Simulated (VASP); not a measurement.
# MgCd3Se3 (Pm-3m) in VASP: single point with PBE

Aim: the single point of MgCd3Se3 with PBE.

Program: VASP 6.6.1. These are calculated values, not measurements. Logs are shortened: lines on timing, memory, paths and dates and some standing lists are left out, and cuts for length are marked.

### Step 1. The cell of the first run

It takes space group Pm-3m (No. 221, cubic). Conventional cell: a = 5.632 Å, b = 5.632 Å, c = 5.632 Å, α = 90.00°, β = 90.00°, γ = 90.00°. Mg (site symmetry m-3m) has 6 Se at 2.82 Å within 3.7 Å. Within 3.7 Å of Cd (site symmetry 4/mmm) lie 4 Se at 2.82 Å. Within 3.7 Å of Se (site symmetry 4/mmm) lie 2 Mg at 2.82 Å and 4 Cd at 2.82 Å.

### Step 2. Single point, PBE

INCAR

```
SYSTEM = MgCd3Se3
PREC     = Accurate       ! precision mode
ENCUT    = 600            ! plane-wave cutoff, eV
EDIFF    = 1E-6           ! SCF threshold, eV
ISMEAR   = 0              ! smearing method
SIGMA    = 0.2            ! smearing width, eV
LREAL    = .False.        ! projectors in reciprocal space
LASPH    = .True.         ! aspherical terms in the spheres
NELM     = 120            ! most SCF steps
ALGO     = Normal         ! electronic algorithm
ISIF     = 2              ! what is computed and relaxed
LWAVE    = .False.        ! write WAVECAR
LCHARG   = .True.         ! write CHGCAR
GGA      = PE             ! functional
LELF     = .True.         ! ELF
LVHAR    = .True.       
NBANDS   = 37             ! bands
GGA_COMPAT= .False.
```

KPOINTS

```
Automatic mesh
0
Gamma
  3 3 3
  0 0 0
```

POSCAR

```
MgCd3Se3
1.0
    5.6324479623      0.0000000000      0.0000000000
    0.0000000000      5.6324479623      0.0000000000
    0.0000000000      0.0000000000      5.6324479623
Mg Cd Se
1 3 3
Direct
    0.0000000000      0.0000000000      0.0000000000
    0.5000000000      0.0000000000      0.5000000000
    0.5000000000      0.5000000000      0.0000000000
    0.0000000000      0.5000000000      0.5000000000
    0.5000000000      0.0000000000      0.0000000000
    0.0000000000      0.5000000000      0.0000000000
    0.0000000000      0.0000000000      0.5000000000
```

Potentials or basis: VASP PAW PBE potentials, release 64 (Mg, Cd, Se).

Command:

```bash
> cat potpaw_PBE.64/Mg/POTCAR potpaw_PBE.64/Cd/POTCAR potpaw_PBE.64/Se/POTCAR > POTCAR
> mpirun -np 1 vasp_std > vasp.out
```

OUTCAR:

```text
SYSTEM = MgCd3Se3
   PREC = Accurate
   ENCUT = 600
   EDIFF = 1E-6
   ISMEAR = 0
   LREAL = .False.
   LASPH = .True.
   NELM = 120
   ISIF = 2
   GGA = PE

 ion  position               nearest neighbor table
   1  0.000  0.000  0.000-   5 2.82   6 2.82   7 2.82   7 2.82   6 2.82   5 2.82
   2  0.500  0.000  0.500-   5 2.82   7 2.82   5 2.82   7 2.82
   3  0.500  0.500  0.000-   5 2.82   6 2.82   5 2.82   6 2.82
   4  0.000  0.500  0.500-   6 2.82   7 2.82   6 2.82   7 2.82
   5  0.500  0.000  0.000-   1 2.82   2 2.82   3 2.82   2 2.82   3 2.82   1 2.82
   6  0.000  0.500  0.000-   1 2.82   3 2.82   4 2.82   4 2.82   1 2.82   3 2.82
   7  0.000  0.000  0.500-   1 2.82   2 2.82   4 2.82   1 2.82   4 2.82   2 2.82

  LATTYP: Found a simple cubic cell.
 ALAT       =     5.6324479623

  Lattice vectors:

 A1 = (   5.6324479623,   0.0000000000,   0.0000000000)
 A2 = (   0.0000000000,   5.6324479623,   0.0000000000)
 A3 = (   0.0000000000,   0.0000000000,   5.6324479623)

Analysis of symmetry for initial positions (statically):
=====================================================================
 Subroutine PRICEL returns:
 Original cell was already a primitive cell.

 Routine SETGRP: Setting up the symmetry group for a
 simple cubic supercell.

 Subroutine GETGRP returns: Found 48 space group operations
 (whereof 48 operations were pure point group operations)
 out of a pool of 48 trial point group operations.

The static configuration has the point symmetry O_h .

Analysis of symmetry for dynamics (positions and initial velocities):
=====================================================================
 Subroutine PRICEL returns:
 Original cell was already a primitive cell.

 Routine SETGRP: Setting up the symmetry group for a
 simple cubic supercell.

 Subroutine GETGRP returns: Found 48 space group operations
 (whereof 48 operations were pure point group operations)
 out of a pool of 48 trial point group operations.

The dynamic configuration has the point symmetry O_h .

 Subroutine INISYM returns: Found 48 space group operations
 (whereof 48 operations are pure point group operations),
 and found     1 'primitive' translations

----------------------------------------------------------------------------------------

                                     Primitive cell

  volume of cell :     178.6864

  direct lattice vectors                    reciprocal lattice vectors
     5.632447962  0.000000000  0.000000000     0.177542697  0.000000000  0.000000000
     0.000000000  5.632447962  0.000000000     0.000000000  0.177542697  0.000000000
     0.000000000  0.000000000  5.632447962     0.000000000  0.000000000  0.177542697

  length of vectors
     5.632447962  5.632447962  5.632447962     0.177542697  0.177542697  0.177542697

  position of ions in fractional coordinates (direct lattice)
     0.000000000  0.000000000  0.000000000
     0.500000000  0.000000000  0.500000000
     0.500000000  0.500000000  0.000000000
     0.000000000  0.500000000  0.500000000
     0.500000000  0.000000000  0.000000000
     0.000000000  0.500000000  0.000000000
     0.000000000  0.000000000  0.500000000

  ion indices of the primitive-cell ions
   primitive index   ion index
                 1           1
                 2           2
                 3           3
                 4           4
                 5           5
                 6           6
                 7           7

----------------------------------------------------------------------------------------

 KPOINTS: Automatic mesh

Automatic generation of k-mesh.
 Grid dimensions read from file:
 generate k-points for:    3    3    3

 Generating k-lattice:

  Cartesian coordinates                     Fractional coordinates (reciprocal lattice)
     0.059180899  0.000000000  0.000000000     0.333333333  0.000000000  0.000000000
     0.000000000  0.059180899  0.000000000     0.000000000  0.333333333  0.000000000
     0.000000000  0.000000000  0.059180899     0.000000000  0.000000000  0.333333333

  Length of vectors
     0.059180899  0.059180899  0.059180899

  Shift w.r.t. Gamma in fractional coordinates (k-lattice)
     0.000000000  0.000000000  0.000000000

 Subroutine IBZKPT returns following result:
 ===========================================

 Found      4 irreducible k-points:

 Following reciprocal coordinates:
            Coordinates               Weight
  0.000000  0.000000  0.000000      1.000000
  0.333333  0.000000  0.000000      6.000000
  0.333333  0.333333  0.000000     12.000000
  0.333333  0.333333  0.333333      8.000000
   k-points           NKPTS =      4   k-points in BZ     NKDIM =      4   number of bands    NBANDS=     37
   number of dos      NEDOS =    301   number of ions     NIONS =      7
   total plane-waves  NPLWV = 110592
   dimension x,y,z NGX =    48 NGY =   48 NGZ =   48
   dimension x,y,z NGXF=    96 NGYF=   96 NGZF=   96
   ions per type =               1   3   3
   NGX,Y,Z   is equivalent  to a cutoff of  14.17, 14.17, 14.17 a.u.
   NGXF,Y,Z  is equivalent  to a cutoff of  28.34, 28.34, 28.34 a.u.
 SYSTEM =  MgCd3Se3
   PREC   = accura    normal or accurate (medium, high low for compatibility)
   ISTART =      0    job   : 0-new  1-cont  2-samecut
   ICHARG =      2    charge: 1-file 2-atom 10-const
   ISPIN  =      1    spin polarized calculation?
   LNONCOLLINEAR =      F non collinear calculations
   LSORBIT =      F    spin-orbit coupling
   LASPH  =      T    aspherical Exc in radial PAW
   ENCUT  =  600.0 eV  44.10 Ry    6.64 a.u.  11.25 11.25 11.25*2*pi/ulx,y,z
   NELM   =    120;   NELMIN=  2; NELMDL= -5     # of ELM steps
   EDIFF  = 0.1E-05   stopping-criterion for ELM
   LREAL  =      F    real-space projection
   EDIFFG = 0.1E-04   stopping-criterion for IOM
   NSW    =      0    number of steps for IOM
   IBRION =     -1    ionic relax: 0-MD 1-quasi-New 2-CG
   NFREE  =      0    steps in history (QN), initial steepest desc. (CG)
   ISIF   =      2    stress and relaxation
   ISYM   =      2    0-nonsym 1-usesym 2-fastsym
   POTIM  = 0.5000    time-step for ionic-motion
   TEBEG  =    0.0;   TEEND  =   0.0 temperature during run
   PSTRESS=    0.0 pullay stress
   NELECT =      56.0000    total number of electrons
   NUPDOWN=      -1.0000    fix difference up-down
   EMIN   =  10.00;   EMAX   =-10.00  energy-range for DOS
   EFERMI =   0.00;   METHOD = LEGACY
   ISMEAR =     0;   SIGMA  =   0.20  broadening in eV -4-tet -1-fermi 0-gaus
   EFERMI_NEDOS =   21; number of points for ismear=-14 and -15
   IALGO  =     38    algorithm
   IMIX   =      4    mixing-type and parameters
     AMIX     =   0.40;   BMIX     =  1.00
     AMIX_MAG =   1.60;   BMIX_MAG =  1.00
  volume/ion in A,a.u.               =      25.53       172.26
  Fermi-wavevector in a.u.,A,eV,Ry     =   1.112006  2.101386 16.824373  1.236557
  Thomas-Fermi vector in A             =   2.248575
   LORBIT       =      0    0 simple, 1 ext, 2 COOP (PROOUT), +10 PAW based schemes
   GGA     = PE    functional components
   LHFCALC =     F    Hartree Fock is set to
   AEXX    =    0.0000 exact exchange contribution
   IVDW    =     0    specifies the selected vdW correction
   LEPSILON=     F    determine dielectric tensor
   LRPA    =     F    only Hartree local field effects (RPA)
 non-spin polarized calculation
 Gauss-broadening in eV      SIGMA  =   0.20
  energy-cutoff  :      600.00
  volume of cell :      178.69
 maximum number of plane-waves:      6031
 NGX is ok and might be reduce to    48

 number of electron      56.0000008 magnetization

 Free energy of the ion-electron system (eV)
  ---------------------------------------------------
  ext. energy  EPLUGINS =         0.00000000
  ---------------------------------------------------
  free energy    TOTEN  =       -17.38457995 eV

  energy without entropy =      -17.30613493  energy(sigma->0) =      -17.34535744

 E-fermi :   2.9613     XC(G=0):  -9.3648

 val. band max:        2.9544473449   @ k =   0.3333   0.3333   0.0000
 cond. band min:       3.0419871481   @ k =   0.0000   0.0000   0.0000
 fundamental gap:      0.0875398032
 Fermi energy:         2.9612591194

 k-point     1 :       0.0000    0.0000    0.0000
  band No.  band energies     occupation
      1     -11.2417      2.00000
      2     -10.4899      2.00000
      3     -10.4899      2.00000
      4      -6.1073      2.00000
      5      -6.1073      2.00000
      6      -6.1073      2.00000
[... 29 lines left out ...]
     36       7.0035      0.00000
     37       7.0035      0.00000

 k-point     2 :       0.3333    0.0000    0.0000
  band No.  band energies     occupation
      1     -11.0335      2.00000
      2     -10.6284      2.00000
      3     -10.3883      2.00000
      4      -6.1597      2.00000
      5      -6.1305      2.00000
      6      -6.0968      2.00000
[... 29 lines left out ...]
     36       8.1439      0.00000
     37       8.5502      0.00000

 k-point     3 :       0.3333    0.3333    0.0000
  band No.  band energies     occupation
      1     -10.8469      2.00000
      2     -10.5802      2.00000
      3     -10.4313      2.00000
      4      -6.2071      2.00000
      5      -6.1889      2.00000
      6      -6.1563      2.00000
[... 29 lines left out ...]
     36       7.9801      0.00000
     37       8.2380      0.00000

 k-point     4 :       0.3333    0.3333    0.3333
  band No.  band energies     occupation
      1     -10.6892      2.00000
      2     -10.4751      2.00000
      3     -10.4751      2.00000
      4      -6.2614      2.00000
      5      -6.2244      2.00000
      6      -6.2244      2.00000
[... 29 lines left out ...]
     36       7.4435      0.00000
     37       8.0734      0.00000

------------------------ aborting loop because EDIFF is reached ----------------------------------------

  FORCE on cell =-STRESS in cart. coord.  units (eV):
  Direction    XX          YY          ZZ          XY          YZ          ZX
  --------------------------------------------------------------------------------------
  -------------------------------------------------------------------------------------
  Total       -0.1254077     -0.1254077     -0.1254077     -0.0000000     -0.0000000      0.0000000
  in kB       -1.1244577     -1.1244577     -1.1244577     -0.0000000     -0.0000000      0.0000000
  external PRESSURE =      -1.1244577 kB  Pullay stress =       0.0000000 kB

 VOLUME and BASIS-vectors are now :
 -----------------------------------------------------------------------------
  energy-cutoff  :      600.00
  volume of cell :      178.69
      direct lattice vectors                 reciprocal lattice vectors
     5.632447962  0.000000000  0.000000000     0.177542697  0.000000000  0.000000000
     0.000000000  5.632447962  0.000000000     0.000000000  0.177542697  0.000000000
     0.000000000  0.000000000  5.632447962     0.000000000  0.000000000  0.177542697

 POSITION                                       TOTAL-FORCE (eV/Angst)
 -----------------------------------------------------------------------------------
      0.00000      0.00000      0.00000         0.000000      0.000000      0.000000
      2.81622      0.00000      2.81622         0.000000      0.000000      0.000000
      2.81622      2.81622      0.00000         0.000000      0.000000      0.000000
      0.00000      2.81622      2.81622         0.000000      0.000000      0.000000
      2.81622      0.00000      0.00000         0.000000      0.000000      0.000000
      0.00000      2.81622      0.00000         0.000000      0.000000      0.000000
      0.00000      0.00000      2.81622         0.000000      0.000000      0.000000
 -----------------------------------------------------------------------------------
    total drift:                                0.000000      0.000000     -0.000000

  FREE ENERGIE OF THE ION-ELECTRON SYSTEM (eV)
  ---------------------------------------------------
  free  energy   TOTEN  =       -17.3845799461 eV

  energy  without entropy=      -17.3061349274  energy(sigma->0) =      -17.34535744
```

Wall time 80 s (1 thread of Intel Xeon (Emerald Rapids), shared host); peak memory 0.32 GiB.

Results:

- Free energy: -17.3846 eV
- Pressure: -0.1 GPa
- Band gap on the k mesh: zero (bands 28 and 29 overlap by 1.09 eV)

Caveat: the k points lie up to 0.37 Å⁻¹ apart, too coarse for converged energies and pressures of a metal.

The gap in the log of VASP goes by the Fermi energy; the results here count the filled bands.